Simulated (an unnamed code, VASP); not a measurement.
## Two plane-wave programs on BN

INCAR

```
ALGO = Normal ; EDIFF = 1E-6
ENCUT = 520 ; GGA = PS
ISIF = 2 ; ISMEAR = 0
LASPH = True ; LCHARG = False
LREAL = False ; LWAVE = False
NBANDS = 26 ; NELM = 80
PREC = Accurate ; SIGMA = 0.05
```

KPOINTS

```
k-points
0
Gamma
  6 6 10
```

Contents of POSCAR:

```
BN
1.0
    4.3323000000      0.0000000000      0.0000000000
    0.0000000000      4.3323000000      0.0000000000
    0.0000000000      0.0000000000      2.3858000000
B N
4 4
Direct
    0.1741337327      0.8258662673      0.5000000000
    0.3258662673      0.3258662673      0.0000000000
    0.6741337327      0.6741337327      0.0000000000
    0.8258662673      0.1741337327      0.5000000000
    0.8123909516      0.8123909516      0.5000000000
    0.3123909516      0.6876090484      0.0000000000
    0.6876090484      0.3123909516      0.0000000000
    0.1876090484      0.1876090484      0.5000000000
```

Input for the unnamed code:

```yaml
crystal:
  lattice:
    - [4.3323, 0.0, 0.0]
    - [0.0, 4.3323, 0.0]
    - [0.0, 0.0, 2.3858]
  atoms:
    - { symbol: B, position: [0.1741337327, 0.8258662673, 0.5] }
    - { symbol: B, position: [0.3258662673, 0.3258662673, 0.0] }
    - { symbol: B, position: [0.6741337327, 0.6741337327, 0.0] }
    - { symbol: B, position: [0.8258662673, 0.1741337327, 0.5] }
    - { symbol: "N", position: [0.8123909516, 0.8123909516, 0.5] }
    - { symbol: "N", position: [0.3123909516, 0.6876090484, 0.0] }
    - { symbol: "N", position: [0.6876090484, 0.3123909516, 0.0] }
    - { symbol: "N", position: [0.1876090484, 0.1876090484, 0.5] }
basis:
  ecutwfc: 520.0
kpoints:
  mp_grid: { grid: [6, 6, 10] }
hamiltonian:
  xc: pbesol
  pseudopotentials: { kind: paw, paw: { folder: soft_1 } }
scf:
  occupations: { method: gaussian, width: 0.05 }
output:
  forces: true
  stress: true
  eigenvalues: true
```

Alike in both runs: task single point; functional PBEsol; k mesh 6 × 6 × 10; occupations gaussian, width 0.05 eV; no spin polarisation.

|  | VASP | unnamed code |
| --- | --- | --- |
| version | VASP 6.6.1 | unnamed code |
| potentials or method | VASP PAW PBE potentials, release 64 (B, N) | scalar-relativistic, plane waves, PAW |
| plane-wave cutoff (eV) | 520 | 520 |
| valence electrons in the cell | 32 | 32 |

|  | VASP | unnamed code | unnamed code less VASP |
| --- | --- | --- | --- |
| gap on the k mesh at the Fermi level (eV) | 4.55 | 4.57 | +0.016 |
| least direct gap on the mesh (eV) | 5.86 | 5.88 | +0.017 |
| rms of the force components (eV/Å) | 0.295 | 0.289 | -0.0059 |

VASP's potentials were made for PBE, not for PBEsol, and the unnamed code warns of the same on its side. Atom by atom the forces differ by 0.006 eV/Å (rms over components).

Time and hardware:

|  | unnamed code | VASP |
| --- | --- | --- |
| wall time | 5.4 s | not given |
| run on | 2 threads | 1 core |
| processor | Arm Neoverse N1 | Intel Xeon Platinum 8375C (Ice Lake) |
| launch command | `dft run input.yaml --threads 2 --pin off --max-ram 4096MiB --backend cpu --events-out ev --progress --plain --runs-dir out` | `mpirun -np 1 vasp_std > vasp.out` |

Each time is that of a single run on a shared host, so it is rough. A run may also have computed things that aren't shown. The unnamed code was a development build. These times show the scale of the cost.
